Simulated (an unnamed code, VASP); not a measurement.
## NaScSe2: VASP beside the unnamed code

POSCAR

```
NaScSe2
1.0
    4.0046071643      0.0000000000      0.0000000000
    0.0000000000      4.0046071643      0.0000000000
    0.0000000000      0.0000000000      5.4275684717
Na Se Sc
1 2 1
Direct
    0.0000000000      0.0000000000      0.0000000000
    0.0000000000      0.0000000000      0.5000000000
    0.5000000000      0.5000000000      0.0000000000
    0.5000000000      0.5000000000      0.5000000000
```

INCAR.step1

```
SYSTEM = NaScSe2
PREC = Accurate
ENCUT = 520
ISMEAR = -1
SIGMA = 0.02
LREAL = .False.
LASPH = .True.
NELM = 80
NBANDS = 23
GGA = PE
ALGO = Normal
EDIFF = 1E-4
LWAVE = .True.
LCHARG = .False.
```

File INCAR.step2:

```
SYSTEM = NaScSe2
PREC = Accurate
ENCUT = 520
EDIFF = 1E-6
ISMEAR = -1
SIGMA = 0.02
LREAL = .False.
LASPH = .True.
NELM = 80
ALGO = Normal
ISIF = 2
LWAVE = .False.
LCHARG = .True.
METAGGA = R2SCAN
LMIXTAU = .True.
LELF = .True.
LVHAR = .True.
NBANDS = 23
ISTART = 1
```

File KPOINTS:

```
Automatic mesh
0
Gamma
  6 6 6
  0 0 0
```

Input for the unnamed code:

```yaml
crystal:
  lattice:
    - [4.0046071643, 0.0, 0.0]
    - [0.0, 4.0046071643, 0.0]
    - [0.0, 0.0, 5.4275684717]
  atoms:
    - { symbol: Na, position: [0.0, 0.0, 0.0] }
    - { symbol: Se, position: [0.0, 0.0, 0.5] }
    - { symbol: Sc, position: [0.5, 0.5, 0.5] }
    - { symbol: Se, position: [0.5, 0.5, 0.0] }
kpoints:
  mp_grid: { grid: [6, 6, 6] }
  band_path:
    path:
      - [0.0, 0.0, 0.0]
      - [0.0, 0.5, 0.0]
      - [0.5, 0.5, 0.0]
      - [0.0, 0.0, 0.5]
      - [0.0, 0.5, 0.5]
      - [0.5, 0.5, 0.5]
      - [0.0, 0.0, 0.1]
    npoints: 1
hamiltonian:
  xc: r2scan
scf:
  occupations: { method: fermi_dirac, width: 0.02 }
  n_extra_bands: 5
output:
  forces: true
  stress: true
  eigenvalues: true
  write_density: true
  write_potential: true
  elf: true
  volumetric_format: npy
```

Alike in both runs: task single point; functional r2SCAN; k mesh 6 × 6 × 6; occupations fermi-dirac, width 0.02 eV; no spin polarisation.

```csv
,VASP,unnamed code
version,VASP 6.6.1,unnamed code
potentials or method,"VASP PAW PBE potentials, release 64 (Na_pv, Se, Sc_sv)","plane waves, PAW"
plane-wave cutoff (eV),520,500
valence electrons in the cell,30,52
```

```tsv
	VASP	unnamed code	unnamed code less VASP
pressure (GPa)	0.1	0.0	-0.07
```

VASP's potentials were made for PBE, not for r2SCAN. With one functional, cell and mesh, what is left measures potentials, basis and numerics. VASP's potentials hold 30 valence electrons a cell and the unnamed code's 52, so a difference there can come from the potentials and not from the codes.

Time and hardware:

- unnamed code: 11 s of wall time on 2 threads of an Arm Neoverse V1, started by `dft run input.yaml --threads 2 --pin off --max-ram 2211MiB --backend cpu --events-out ev --progress --plain --runs-dir out`.

Each run was timed once on a shared host, so it is rough. A run may also have computed things that aren't shown. The unnamed code was a development build.
